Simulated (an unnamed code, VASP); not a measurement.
# One calculation of AlAu2, two programs

Contents of INCAR:

```
ALGO = Fast ; EDIFF = 1E-6
ENCUT = 520 ; ISIF = 2
ISMEAR = 0 ; LASPH = True
LCHARG = False ; LREAL = False
LWAVE = False ; NBANDS = 20
NELM = 60 ; PREC = Accurate
SIGMA = 0.15
```

The input KPOINTS:

```
k-points
0
Gamma
  16 16 16
```

Contents of POSCAR:

```
AlAu2
1.0
   -1.6379005816      1.6379005816      4.4052974043
    1.6379005816     -1.6379005816      4.4052974043
    1.6379005816      1.6379005816     -4.4052974043
Al Au
1 2
Direct
    0.0000000000      0.0000000000      0.0000000000
    0.6512674388      0.6512674388      0.0000000000
    0.3487325612      0.3487325612      0.0000000000
```

Input for the unnamed code:

```yaml
crystal:
  lattice:
    - [-1.6379005816, 1.6379005816, 4.4052974043]
    - [1.6379005816, -1.6379005816, 4.4052974043]
    - [1.6379005816, 1.6379005816, -4.4052974043]
  atoms:
    - { symbol: Al, position: [0.0, 0.0, 0.0] }
    - { symbol: Au, position: [0.6512674388, 0.6512674388, 0.0] }
    - { symbol: Au, position: [0.3487325612, 0.3487325612, 0.0] }
basis:
  ecutwfc: 420
kpoints:
  mp_grid: { grid: [16, 16, 16] }
hamiltonian:
  xc: lda
scf:
  occupations: { method: gaussian, width: 0.15 }
output:
  forces: true
  stress: true
  eigenvalues: true
```

Alike in both runs: task single point; functional LDA; k mesh 16 × 16 × 16; occupations gaussian, width 0.15 eV; no spin polarisation.

|  | VASP | unnamed code |
| --- | --- | --- |
| version | VASP 6.6.1 | unnamed code |
| potentials or method | VASP PAW LDA potentials, release 64 (Al, Au) | scalar-relativistic, plane waves, PAW |
| plane-wave cutoff (eV) | 520 | 420 |
| valence electrons in the cell | 25 | 41 |

|  | VASP | unnamed code | unnamed code less VASP |
| --- | --- | --- | --- |
| gap on the k mesh at the Fermi level (eV) | none | none | - |
| pressure (GPa) | 0.8 | 0.4 | -0.37 |
| traceless stress, the component that is largest in VASP (GPa) | 1.42 | 1.32 | -0.104 |
| rms of the force components (eV/Å) | 0.361 | 0.350 | -0.0105 |

LDA's correlation is that of Perdew and Zunger in VASP and of Perdew and Wang (1992) in the unnamed code. Atom by atom the forces differ by 0.011 eV/Å (rms over components). A gap of «none» marks a metal or a gap that the smearing closes. VASP's potentials hold 25 valence electrons a cell and the unnamed code's 41, so a difference there can come from the potentials and not from the codes.

Spin-orbit coupling is off throughout.

Cost of the runs:

- unnamed code: 8.9 s of wall time on 2 threads of an Arm Neoverse V1, started by `dft run input.yaml --threads 2 --pin off --max-ram 4096MiB --backend cpu --events-out ev --progress --plain --runs-dir out`.

Each time is that of a single run on a host shared with other jobs, which can slow it. A time includes anything else that the run computed. The unnamed code was a development build. These times show the scale of the cost.
